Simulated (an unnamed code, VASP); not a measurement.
# InMoSe3: VASP beside the unnamed code

Contents of INCAR:

```
PREC = Accurate
ENCUT = 520
EDIFF = 1E-6
ISMEAR = 0
SIGMA = 0.2
LREAL = False
LASPH = True
NELM = 60
ALGO = Normal
ISIF = 2
LWAVE = False
LCHARG = True
GGA = PE
LELF = True
LVHAR = True
NBANDS = 56
```

The input KPOINTS:

```
regular mesh
0
Gamma
  6 6 1
```

The input POSCAR:

```
InMoSe3
1.0
    3.5588970086      0.0000000000      0.0000000000
   -1.7794485043      3.0820952189      0.0000000000
    0.0000000000      0.0000000000     24.9425502311
In Mo Se
2 2 6
Direct
    0.0000000000      0.0000000000      0.9440219035
    1.0000000000      1.0000000000      0.0559780965
    0.3333333333      0.6666666667      0.6575447589
    0.3333333333      0.6666666667      0.3424552411
    0.3333333333      0.6666666667      0.8815205255
    0.3333333333      0.6666666667      0.1184794745
    0.0000000000      0.0000000000      0.7215106514
    0.0000000000      1.0000000000      0.5935708877
    0.0000000000      1.0000000000      0.2784893486
    0.0000000000      1.0000000000      0.4064291123
```

Input for the unnamed code:

```yaml
crystal:
  lattice:
    - [3.5588970086, 0.0, 0.0]
    - [-1.7794485043, 3.0820952189, 0.0]
    - [0.0, 0.0, 24.9425502311]
  atoms:
    - { symbol: In, position: [0.0, 0.0, 0.9440219035] }
    - { symbol: In, position: [1.0, 1.0, 0.0559780965] }
    - { symbol: Mo, position: [0.3333333333, 0.6666666667, 0.6575447589] }
    - { symbol: Mo, position: [0.3333333333, 0.6666666667, 0.3424552411] }
    - { symbol: Se, position: [0.3333333333, 0.6666666667, 0.8815205255] }
    - { symbol: Se, position: [0.3333333333, 0.6666666667, 0.1184794745] }
    - { symbol: Se, position: [0.0, 0.0, 0.7215106514] }
    - { symbol: Se, position: [0.0, 1.0, 0.5935708877] }
    - { symbol: Se, position: [0.0, 1.0, 0.2784893486] }
    - { symbol: Se, position: [0.0, 1.0, 0.4064291123] }
basis:
  ecutwfc: 420
kpoints:
  mp_grid: { grid: [6, 6, 1] }
hamiltonian:
  xc: pbe
scf:
  occupations: { method: gaussian, width: 0.2 }
  lower_state_search: "off"
output:
  forces: true
  stress: true
  eigenvalues: true
```

Alike in both runs: task single point; functional PBE; k mesh 6 × 6 × 1; occupations gaussian, width 0.2 eV; no spin polarisation.

|  | VASP | unnamed code |
| --- | --- | --- |
| version | VASP 6.6.1 | unnamed code |
| potentials or method | VASP PAW PBE potentials, release 64 (In_d, Mo_sv, Se) | scalar-relativistic, plane waves, PAW |
| plane-wave cutoff (eV) | 520 | 420 |
| valence electrons in the cell | 90 | 150 |

|  | VASP | unnamed code | unnamed code less VASP |
| --- | --- | --- | --- |
| gap on the k mesh at the Fermi level (eV) | 0.35 | 0.35 | +0.003 |
| least direct gap on the mesh (eV) | 0.92 | 0.91 | 0.000 |
| pressure (GPa) | 0.1 | 0.0 | -0.10 |
| rms of the force components (eV/Å) | 0.012 | 0.008 | -0.0045 |

Atom by atom the forces differ by 0.011 eV/Å (rms over components). With one functional, cell and mesh, what is left measures potentials, basis and numerics. VASP's potentials hold 90 valence electrons a cell and the unnamed code's 150, so a difference there can come from the potentials and not from the codes.

How long it took:

|  | VASP | unnamed code |
| --- | --- | --- |
| wall time | not given | 17 s |
| run on | 1 core | 1 thread |
| processor | Intel Xeon Platinum 8488C (Sapphire Rapids) | AMD EPYC 7R43 (Zen 3) |
| launch command | `mpirun -np 1 vasp_std > vasp.out` | `dft run input.yaml --threads 1 --pin off --max-ram 2560MiB --backend cpu --events-out ev --progress --plain --runs-dir out` |

Each run was timed once on a shared host, so it is rough. A time includes anything else that the run computed. The unnamed code was a development build. These times show the scale of the cost.
